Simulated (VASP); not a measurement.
# Co (Fm-3m) in VASP: single point with PBE

Aim: the single point of Co with PBE.

All numbers are computed with VASP 6.6.1; they aren't measurements. Logs are shortened: lines on timing, memory, paths and dates and some standing lists are left out, and cuts for length are marked.

### 1 The cell of the first run

The structure is cubic, space group Fm-3m (No. 225). The conventional cell has a = 3.610 Å, b = 3.610 Å, c = 3.610 Å, α = 90.00°, β = 90.00°, γ = 90.00°. Within 3.4 Å of Co (site symmetry m-3m) lie 12 Co at 2.55 Å.

This isn't the form of Co at room conditions, which is hcp.

### 2 Single point, PBE, collinear spin

Contents of INCAR:

```
SYSTEM = Co
  PREC = Accurate
  ENCUT = 600
  EDIFF = 1E-6
  ISMEAR = 0
  SIGMA = 0.05
  LREAL = .FALSE.
  LASPH = .TRUE.
  NELM = 200
  ALGO = Normal
  ISIF = 2
  LWAVE = .FALSE.
  LCHARG = .FALSE.
  ISPIN = 2
  MAGMOM = 0 3
  LORBIT = 11
  LMAXMIX = 4
  GGA = PE
  NBANDS = 20
  ISYM = 0
  GGA_COMPAT = .FALSE.
```

Contents of KPOINTS:

```
regular mesh
0
G
  11 11 6
  0 0 0
```

Contents of POSCAR:

```
Co
1.0
    0.0000000000      1.8051000000      1.8051000000
    1.8051000000      0.0000000000      1.8051000000
    3.6102000000      3.6102000000      0.0000000000
Co
2
Direct
    0.0000000000      0.0000000000      0.0000000000
    0.0000000000      0.0000000000      0.5000000000
```

Potentials or basis: VASP PAW PBE potentials, release 64 (Co).

Launch:

```sh
$ cat potpaw_PBE.64/Co/POTCAR > POTCAR
$ mpirun -np 1 vasp_std > vasp.out
```

OUTCAR:

```text
SYSTEM = Co
   PREC = Accurate
   ENCUT = 600
   EDIFF = 1E-6
   ISMEAR = 0
   LREAL = .FALSE.
   LASPH = .TRUE.
   NELM = 200
   ISIF = 2
   ISPIN = 2
   LORBIT = 11
   GGA = PE
   ISYM = 0

 ion  position               nearest neighbor table
   1  0.000  0.000  0.000-   2 2.55   2 2.55   2 2.55   2 2.55   2 2.55   2 2.55
   2  0.000  0.000  0.500-   1 2.55   1 2.55   1 2.55   1 2.55   1 2.55   1 2.55

IMPORTANT INFORMATION: All symmetrisations will be switched off!
NOSYMM: (Re-)initialisation of all symmetry stuff for point group C_1.

----------------------------------------------------------------------------------------

                                     Primitive cell

  volume of cell :      23.5269

  direct lattice vectors                    reciprocal lattice vectors
     0.000000000  1.805100000  1.805100000    -0.276992964  0.276992964  0.276992964
     1.805100000  0.000000000  1.805100000     0.276992964 -0.276992964  0.276992964
     3.610200000  3.610200000  0.000000000     0.138496482  0.138496482 -0.138496482

  length of vectors
     2.552796901  2.552796901  5.105593803     0.479765888  0.479765888  0.239882944

  position of ions in fractional coordinates (direct lattice)
     0.000000000  0.000000000  0.000000000
     0.000000000  0.000000000  0.500000000

  ion indices of the primitive-cell ions
   primitive index   ion index
                 1           1
                 2           2

----------------------------------------------------------------------------------------

 KPOINTS: regular mesh

Automatic generation of k-mesh.
 Grid dimensions read from file:
 generate k-points for:   11   11    6

 Generating k-lattice:

  Cartesian coordinates                     Fractional coordinates (reciprocal lattice)
    -0.025181179  0.025181179  0.025181179     0.090909091  0.000000000  0.000000000
     0.025181179 -0.025181179  0.025181179     0.000000000  0.090909091  0.000000000
     0.023082747  0.023082747 -0.023082747     0.000000000  0.000000000  0.166666667

  Length of vectors
     0.043615081  0.043615081  0.039980491

  Shift w.r.t. Gamma in fractional coordinates (k-lattice)
     0.000000000  0.000000000  0.000000000

 -----------------------------------------------------------------------------
|                                                                             |
|           W    W    AA    RRRRR   N    N  II  N    N   GGGG   !!!           |
|           W    W   A  A   R    R  NN   N  II  NN   N  G    G  !!!           |
|           W    W  A    A  R    R  N N  N  II  N N  N  G       !!!           |
|           W WW W  AAAAAA  RRRRR   N  N N  II  N  N N  G  GGG   !            |
|           WW  WW  A    A  R   R   N   NN  II  N   NN  G    G                |
|           W    W  A    A  R    R  N    N  II  N    N   GGGG   !!!           |
|                                                                             |
|     Your reciprocal lattice and k-lattice belong to different lattice       |
|     classes:                                                                |
|                                                                             |
|        The reciprocal lattice is rhombohedral (trigonal),                   |
|        whereas your k-lattice is base-centered monoclinic.                  |
|                                                                             |
|     Results are often still useful ...                                      |
|                                                                             |
 -----------------------------------------------------------------------------

 WARNING: IBZKPT: internal override: KBLOWUP is changed to .FALSE.
      ... skipping the blow-up phase ...

 Subroutine IBZKPT returns following result:
 ===========================================

 Found    364 irreducible k-points:

 Following reciprocal coordinates:
            Coordinates               Weight
  0.000000  0.000000  0.000000      1.000000
  0.090909  0.000000  0.000000      2.000000
  0.181818  0.000000  0.000000      2.000000
  0.272727  0.000000  0.000000      2.000000
  0.363636  0.000000  0.000000      2.000000
  0.454545  0.000000  0.000000      2.000000
[... 16 lines left out ...]
  0.454545  0.181818  0.000000      2.000000
 -0.454545  0.181818  0.000000      2.000000
 [... further k-points ...]
   k-points           NKPTS =    364   k-points in BZ     NKDIM =    364   number of bands    NBANDS=     20
   number of dos      NEDOS =    301   number of ions     NIONS =      2
   total plane-waves  NPLWV =  16800
   dimension x,y,z NGX =    20 NGY =   20 NGZ =   42
   dimension x,y,z NGXF=    40 NGYF=   40 NGZF=   84
   ions per type =               2
   NGX,Y,Z   is equivalent  to a cutoff of  13.02, 13.02, 13.68 a.u.
   NGXF,Y,Z  is equivalent  to a cutoff of  26.05, 26.05, 27.35 a.u.
 SYSTEM =  Co
   PREC   = accura    normal or accurate (medium, high low for compatibility)
   ISTART =      0    job   : 0-new  1-cont  2-samecut
   ICHARG =      2    charge: 1-file 2-atom 10-const
   ISPIN  =      2    spin polarized calculation?
   LNONCOLLINEAR =      F non collinear calculations
   LSORBIT =      F    spin-orbit coupling
   LASPH  =      T    aspherical Exc in radial PAW
   ENCUT  =  600.0 eV  44.10 Ry    6.64 a.u.   5.10  5.10 10.20*2*pi/ulx,y,z
   NELM   =    200;   NELMIN=  2; NELMDL= -5     # of ELM steps
   EDIFF  = 0.1E-05   stopping-criterion for ELM
   LREAL  =      F    real-space projection
   EDIFFG = 0.1E-04   stopping-criterion for IOM
   NSW    =      0    number of steps for IOM
   IBRION =     -1    ionic relax: 0-MD 1-quasi-New 2-CG
   NFREE  =      0    steps in history (QN), initial steepest desc. (CG)
   ISIF   =      2    stress and relaxation
   ISYM   =      0    0-nonsym 1-usesym 2-fastsym
   POTIM  = 0.5000    time-step for ionic-motion
   TEBEG  =    0.0;   TEEND  =   0.0 temperature during run
   PSTRESS=    0.0 pullay stress
   NELECT =      18.0000    total number of electrons
   NUPDOWN=      -1.0000    fix difference up-down
   EMIN   =  10.00;   EMAX   =-10.00  energy-range for DOS
   EFERMI =   0.00;   METHOD = LEGACY
   ISMEAR =     0;   SIGMA  =   0.05  broadening in eV -4-tet -1-fermi 0-gaus
   EFERMI_NEDOS =   21; number of points for ismear=-14 and -15
   IALGO  =     38    algorithm
   IMIX   =      4    mixing-type and parameters
     AMIX     =   0.40;   BMIX     =  1.00
     AMIX_MAG =   1.60;   BMIX_MAG =  1.00
  volume/ion in A,a.u.               =      11.76        79.38
  Fermi-wavevector in a.u.,A,eV,Ry     =   1.497308  2.829501 30.503316  2.241930
  Thomas-Fermi vector in A             =   2.609212
   LORBIT       =     11    0 simple, 1 ext, 2 COOP (PROOUT), +10 PAW based schemes
   GGA     = PE    functional components
   LHFCALC =     F    Hartree Fock is set to
   AEXX    =    0.0000 exact exchange contribution
   IVDW    =     0    specifies the selected vdW correction
   LEPSILON=     F    determine dielectric tensor
   LRPA    =     F    only Hartree local field effects (RPA)
 spin polarized calculation
 Gauss-broadening in eV      SIGMA  =   0.05
  energy-cutoff  :      600.00
  volume of cell :       23.53
 maximum number of plane-waves:       795
   NGX = 11   NGY = 11   NGZ = 21

 number of electron      18.0000003 magnetization       3.4072896

 Free energy of the ion-electron system (eV)
  ---------------------------------------------------
  ext. energy  EPLUGINS =         0.00000000
  ---------------------------------------------------
  free energy    TOTEN  =       -13.94807988 eV

  energy without entropy =      -13.94372058  energy(sigma->0) =      -13.94590023

 E-fermi :   9.2847     XC(G=0): -12.9372

 val. band max:        9.2839104155   @ k =  -0.2727  -0.1818   0.1667
 cond. band min:       9.2849625252   @ k =  -0.0909   0.3636   0.1667
 fundamental gap:      0.0010521098
 Fermi energy:         9.2847038891

 spin component 1

 k-point     1 :       0.0000    0.0000    0.0000
  band No.  band energies     occupation
      1       0.7029      1.00000
      2       4.3885      1.00000
      3       6.4890      1.00000
      4       6.4914      1.00000
      5       6.6254      1.00000
      6       6.6260      1.00000
[... 12 lines left out ...]
     19      35.3367      0.00000
     20      35.3605      0.00000

 k-point     2 :       0.0909    0.0000    0.0000
  band No.  band energies     occupation
      1       1.0105      1.00000
      2       4.5511      1.00000
      3       6.3553      1.00000
      4       6.5507      1.00000
      5       6.6134      1.00000
      6       6.6924      1.00000
[... 498 lines left out ...]
 k-point    24 :      -0.4545    0.1818    0.0000
  band No.  band energies     occupation
      1       4.7885      1.00000
      2       4.9748      1.00000
      3       5.2738      1.00000
      4       5.9813      1.00000
      5       6.8238      1.00000
      6       6.9188      1.00000
[... 12 lines left out ...]
     19      30.2284      0.00000
     20      30.5308      0.00000

 [... further k-points ...]

 spin component 2

 k-point     1 :       0.0000    0.0000    0.0000
  band No.  band energies     occupation
      1       0.7129      1.00000
      2       5.3306      1.00000
      3       8.2462      1.00000
      4       8.2494      1.00000
      5       8.2562      1.00000
      6       8.2581      1.00000
[... 12 lines left out ...]
     19      35.5154      0.00000
     20      35.5161      0.00000

 k-point     2 :       0.0909    0.0000    0.0000
  band No.  band energies     occupation
      1       1.0216      1.00000
      2       5.4972      1.00000
      3       8.0203      1.00000
      4       8.1457      1.00000
      5       8.3239      1.00000
      6       8.3302      1.00000
[... 498 lines left out ...]
 k-point    24 :      -0.4545    0.1818    0.0000
  band No.  band energies     occupation
      1       6.0225      1.00000
      2       6.0568      1.00000
      3       6.5715      1.00000
      4       7.4036      1.00000
      5       8.0930      1.00000
      6       8.5872      1.00000
[... 12 lines left out ...]
     19      30.4905      0.00000
     20      30.6401      0.00000

 [... further k-points ...]

------------------------ aborting loop because EDIFF is reached ----------------------------------------

  FORCE on cell =-STRESS in cart. coord.  units (eV):
  Direction    XX          YY          ZZ          XY          YZ          ZX
  --------------------------------------------------------------------------------------
  -------------------------------------------------------------------------------------
  Total       -2.0013404     -2.0013388     -1.9856153      0.0104018     -0.0466302     -0.0466305
  in kB     -136.2911834   -136.2910738   -135.2202998      0.7083631     -3.1755146     -3.1755374
  external PRESSURE =    -135.9341857 kB  Pullay stress =       0.0000000 kB

 VOLUME and BASIS-vectors are now :
 -----------------------------------------------------------------------------
  energy-cutoff  :      600.00
  volume of cell :       23.53
      direct lattice vectors                 reciprocal lattice vectors
     0.000000000  1.805100000  1.805100000    -0.276992964  0.276992964  0.276992964
     1.805100000  0.000000000  1.805100000     0.276992964 -0.276992964  0.276992964
     3.610200000  3.610200000  0.000000000     0.138496482  0.138496482 -0.138496482

 POSITION                                       TOTAL-FORCE (eV/Angst)
 -----------------------------------------------------------------------------------
      0.00000      0.00000      0.00000         0.000000      0.000000     -0.000000
      1.80510      1.80510      0.00000        -0.000000     -0.000000      0.000000
 -----------------------------------------------------------------------------------
    total drift:                                0.000001     -0.000000     -0.000000

  FREE ENERGIE OF THE ION-ELECTRON SYSTEM (eV)
  ---------------------------------------------------
  free  energy   TOTEN  =       -13.9480798769 eV

  energy  without entropy=      -13.9437205827  energy(sigma->0) =      -13.94590023

 total charge

# of ion       s       p       d       tot
------------------------------------------
    1        0.458   0.459   7.208   8.125
    2        0.458   0.459   7.207   8.124
--------------------------------------------------
tot          0.916   0.918  14.415  16.249

 magnetization (x)

# of ion       s       p       d       tot
------------------------------------------
    1       -0.011  -0.045   1.790   1.734
    2       -0.011  -0.045   1.791   1.735
--------------------------------------------------
tot         -0.022  -0.090   3.581   3.469
```

Wall time 15 min (1 thread of Intel Xeon 8259CL, shared host); peak memory 0.36 GiB.

What came out:

| Quantity | Value |
| --- | --- |
| Free energy | -13.9481 eV |
| Pressure | -13.6 GPa |
| Net moment | 3.41 μB per cell |
| Site moments | Co +1.73, +1.74 μB |
| Valence electrons inside the program's atomic spheres | Co 8.12 |

Caveat: the cell stands under tension.
